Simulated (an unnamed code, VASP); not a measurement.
## One calculation of Au, two programs

Contents of INCAR:

```
SYSTEM = Au
PREC = Accurate
ENCUT = 500
EDIFF = 1E-6
ISMEAR = -1
SIGMA = 0.05
LREAL = .FALSE.
LASPH = .TRUE.
NELM = 120
ALGO = Normal
ISIF = 2
LWAVE = .FALSE.
LCHARG = .TRUE.
GGA = CA
LELF = .TRUE.
LVHAR = .TRUE.
NBANDS = 12
GGA_COMPAT = .FALSE.
```

The input KPOINTS:

```
Automatic mesh
0
G
  14 14 14
  0 0 0
```

Contents of POSCAR:

```
Au
1.0
    2.1449750195      0.0000000000      0.0000000000
    0.0000000000      2.1449750195      0.0000000000
    0.0000000000      0.0000000000      2.1449750195
Au
1
Direct
    0.0000000000      0.0000000000      0.0000000000
```

Input for the unnamed code:

```yaml
crystal:
  lattice:
    - [2.1449750195, 0.0, 0.0]
    - [0.0, 2.1449750195, 0.0]
    - [0.0, 0.0, 2.1449750195]
  atoms:
    - { symbol: Au, position: [0.0, 0.0, 0.0] }
kpoints:
  mp_grid: { grid: [14, 14, 14] }
scf:
  occupations: { method: fermi_dirac, width: 0.05 }
hamiltonian:
  xc: lda
  pseudopotentials: { kind: all_electron, datasets: crystal }
output:
  forces: true
  stress: true
  eigenvalues: true
```

Change from the starting cell: volume scaled by 0.52, crystal datasets.

Alike in both runs: task single point; functional LDA; k mesh 14 × 14 × 14; occupations fermi-dirac, width 0.05 eV; no spin polarisation.

|  | VASP | unnamed code |
| --- | --- | --- |
| version | VASP 6.6.1 | unnamed code |
| potentials or method | VASP PAW LDA potentials, release 64 (Au), cutoff 500 eV | all-electron PAW with datasets made for the crystal, scalar-relativistic |

VASP gave:

| Quantity | Value |
| --- | --- |
| pressure (GPa) | 561.1 |

Task: What did the unnamed code give for the same quantities?

Result: Pressure (GPa): 560.9.

LDA's correlation is that of Perdew and Zunger in VASP and of Perdew and Wang (1992) in the unnamed code. Both programs put the cell under a high pressure, so it lies far from rest at this level. The unnamed code ran all-electron here, and VASP with PAW potentials.

Spin-orbit coupling is off throughout. Noted on VASP's run: the cell as given lies far from equilibrium.

Cost of the runs:

|  | unnamed code | VASP |
| --- | --- | --- |
| wall time | 16 s | not given |
| run on | 1 thread | 1 core |
| processor | Arm Neoverse V1 | Intel Xeon Platinum 8259CL (Skylake/Cascade Lake) |
| launch command | `dft run input.yaml --threads 1 --pin off --max-ram 2048MiB --backend cpu --events-out ev --progress --plain --runs-dir out` | `mpirun -np 1 vasp_std > vasp.out` |

Each time is that of a single run on a shared host, so it is rough. A run may also have computed things that aren't shown. The unnamed code was a development build.
